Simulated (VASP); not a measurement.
Input of a VASP 6.6.1 run:

The input INCAR:

```
  PREC = Accurate
  ENCUT = 500
  EDIFF = 1E-7
  ISMEAR = -1
  SIGMA = 0.02
  LREAL = False
  LASPH = True
  NELM = 120
  ALGO = Normal
  ISIF = 3
  LWAVE = False
  LCHARG = False
  LDIPOL = True
  IDIPOL = 3
  DIPOL = 0.5 0.5 0.296
  GGA = CA
  IBRION = 2
  NSW = 80
  EDIFFG = -0.005
  GGA_COMPAT = False
  NELMIN = 4
  NELMDL = -8
  LATTICE_CONSTRAINTS = .TRUE. .TRUE. .FALSE.
```

Contents of KPOINTS:

```
regular mesh
0
Gamma
  12 12 1
```

Contents of POSCAR:

```
OsBrCl
1.0
    3.5611439399      0.0000000000      0.0000000000
   -1.7805719700      3.0840411185      0.0000000000
    0.0000000000      0.0000000000     30.3612913624
Os Cl Br
1 1 1
Direct
    0.3333333333      0.6666666667      0.2895944245
    0.6666666667      0.3333333333      0.3507390944
    0.6666666667      0.3333333333      0.2489567184
```

Potentials or basis: VASP PAW LDA potentials, release 64 (Os, Cl, Br).

Launch:

```sh
$ cat potpaw_LDA.64/Os/POTCAR potpaw_LDA.64/Cl/POTCAR potpaw_LDA.64/Br/POTCAR > POTCAR
$ mpirun -np 1 vasp_std > vasp.out
```

(1) Estimate the band gap on the k mesh.

(2) Predict the space group after relaxing (to 0.1 Å).

(3) Predict the relaxed cell.

## Answers

(1) 0.30 eV (least direct gap 0.81 eV).

(2) P3m1 (No. 156).

(3) a = 3.485 Å, b = 3.485 Å, c = 30.361 Å, α = 90.00°, β = 90.00°, γ = 120.00°.

Caveat: the relaxation moved the vacuum too, so the length across it says nothing of the material; spin-orbit coupling is left out, which moves the levels of the heavy elements.

The LDA cell relaxation behind this (3 atoms in its input) took 9.6 min of wall time on one MPI rank of Intel Xeon 6975P-C (Granite Rapids). The host was shared, so the time is rough.
